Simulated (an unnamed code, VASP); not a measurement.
# HfAl3N4: VASP beside the unnamed code

```
Hf Al N
1.0
    -2.15095    2.15095    4.16078
     2.15095   -2.15095    4.16078
     2.15095    2.15095   -4.16078
Hf Al N
1 3 4
Direct
  0.50000 0.50000 0.00000
  0.00000 0.00000 0.00000
  0.75000 0.25000 0.50000
  0.25000 0.75000 0.50000
  0.76608 0.76608 0.00000
  0.23392 0.23392 0.00000
  0.50000 0.00000 0.50000
  0.00000 0.50000 0.50000
```

Alike in both runs: functional PBE; k mesh 6 × 6 × 6; occupations gaussian, width 0.1 eV; no spin polarisation.

The unnamed code relaxed the structure, and its values are those at the end. VASP's run is a single point on that final structure, the one shown.

|  | VASP | unnamed code |
| --- | --- | --- |
| version | VASP 6.6.1 | unnamed code |
| potentials or method | VASP PAW PBE potentials, release 64 (Hf_pv, Al, N) | scalar-relativistic, plane waves, PAW |
| plane-wave cutoff (eV) | 520 | 420 |
| valence electrons in the cell | 39 | 55 |

```tsv
	VASP	unnamed code	unnamed code less VASP
gap on the k mesh at the Fermi level (eV)	none	none	-
pressure (GPa)	-0.9	0.0	+0.92
rms of the force components (eV/Å)	0.022	0.001	-0.0208
```

A gap of «none» marks a metal or a gap that the smearing closes. VASP's potentials hold 39 valence electrons a cell and the unnamed code's 55, so a difference there can come from the potentials and not from the codes.

Spin-orbit coupling is off throughout.

Cost of the runs:

- unnamed code: 65 s of wall time on 1 thread of an Intel Xeon Platinum 8375C (Ice Lake), started by `dft run input.yaml --threads 1 --pin off --max-ram 2560MiB --backend cpu --events-out ev --progress --plain --runs-dir out`.

Each time is that of a single run on a shared host, so it is rough. The unnamed code's time covers its whole relaxation, of 9 steps. The unnamed code was a development build.
